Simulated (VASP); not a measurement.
A run of VASP 6.6.1 is set up as follows.

The input INCAR:

```
  PREC = Accurate
  ENCUT = 520
  EDIFF = 1E-6
  ISMEAR = -1
  SIGMA = 0.02
  LREAL = F
  LASPH = T
  NELM = 80
  ALGO = Normal
  ISIF = 2
  LWAVE = F
  LCHARG = F
  NBANDS = 19
```

The input KPOINTS:

```
Automatic mesh
0
Gamma
  6 6 6
```

The input POSCAR:

```
Ca2C
1.0
    0.0000000000      3.0581235595      3.0581235595
    3.0581235595      0.0000000000      3.0581235595
    3.0581235595      3.0581235595      0.0000000000
C Ca
1 2
Direct
    0.0000000000      0.0000000000      0.0000000000
    0.2500000000      0.2500000000      0.2500000000
    0.7500000000      0.7500000000      0.7500000000
```

Potentials or basis: VASP PAW LDA potentials, release 64 (C, Ca_sv).

Command:

```sh
$ cat potpaw_LDA.64/C/POTCAR potpaw_LDA.64/Ca_sv/POTCAR > POTCAR
$ mpirun -np 1 vasp_std > vasp.out
```

Predict the band gap on the k mesh.

0.11 eV.

What does it give for the pressure?

0.3 GPa.

Caveat: the structure was generated, so it needn't be the stable form of Ca2C; semilocal functionals underestimate gaps, and a narrow one can read as zero. A k mesh can miss the band edges.

Timing: the LDA single point behind this (3 atoms in its input) took 12 s of wall time on one MPI rank of Intel Xeon Platinum 8488C (Sapphire Rapids). The host was shared with other jobs, which can slow a run.
